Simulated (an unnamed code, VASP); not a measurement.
Two plane-wave programs on NiGe

```xyz
2
Lattice="2.6827 0.0000 0.0000 0.0000 2.6827 0.0000 0.0000 0.0000 2.6827" Properties=species:S:1:pos:R:3 pbc="T T T"
Ge    1.3413    1.3413    1.3413
Ni    0.0000    0.0000    0.0000
```

Alike in both runs: task relaxation of cell and atoms; functional PBEsol; k mesh 8 × 8 × 8; occupations gaussian, width 0.1 eV; no spin polarisation.

|  | VASP | unnamed code |
| --- | --- | --- |
| version | VASP 6.6.1 | unnamed code |
| potentials or method | VASP PAW PBE potentials, release 64 (Ge_d, Ni) | scalar-relativistic, plane waves, PAW |
| plane-wave cutoff (eV) | 600 | 420 |
| valence electrons in the cell | 24 | 32 |

VASP gave:

```
gap on the k mesh at the Fermi level, each at its own relaxed structure (eV)  : none
relaxed volume (Å³/atom)                                                      : 12.58
relaxed length of the cell vector where the two differ most in proportion (Å) : 2.930
```

What did the unnamed code give for the same quantities?

gap on the k mesh at the Fermi level, each at its own relaxed structure (eV): none; relaxed volume (Å³/atom): 12.56; relaxed length of the cell vector where the two differ most in proportion (Å): 2.929.

VASP's potentials were made for PBE, not for PBEsol. A gap of «none» marks a metal or a gap that the smearing closes. VASP's potentials hold 24 valence electrons a cell and the unnamed code's 32, so a difference there can come from the potentials and not from the codes.

Noted on VASP's run: the volume moved by over 15 %.

Cost of the runs:

|  | VASP | unnamed code |
| --- | --- | --- |
| wall time | not given | 6.8 s |
| run on | 1 core | 1 thread |
| processor | Intel Xeon Platinum 8259CL (Skylake/Cascade Lake) | Intel Xeon Platinum 8488C (Sapphire Rapids) |
| launch command | `mpirun -np 1 vasp_std > vasp.out` | `dft run input.yaml --threads 1 --pin off --max-ram 2560MiB --backend cpu --events-out ev --progress --plain --runs-dir out` |

Each time is that of a single run on a shared host, so it is rough. The unnamed code's time covers its whole relaxation, of 8 steps. The unnamed code was a development build. These times show the scale of the cost.
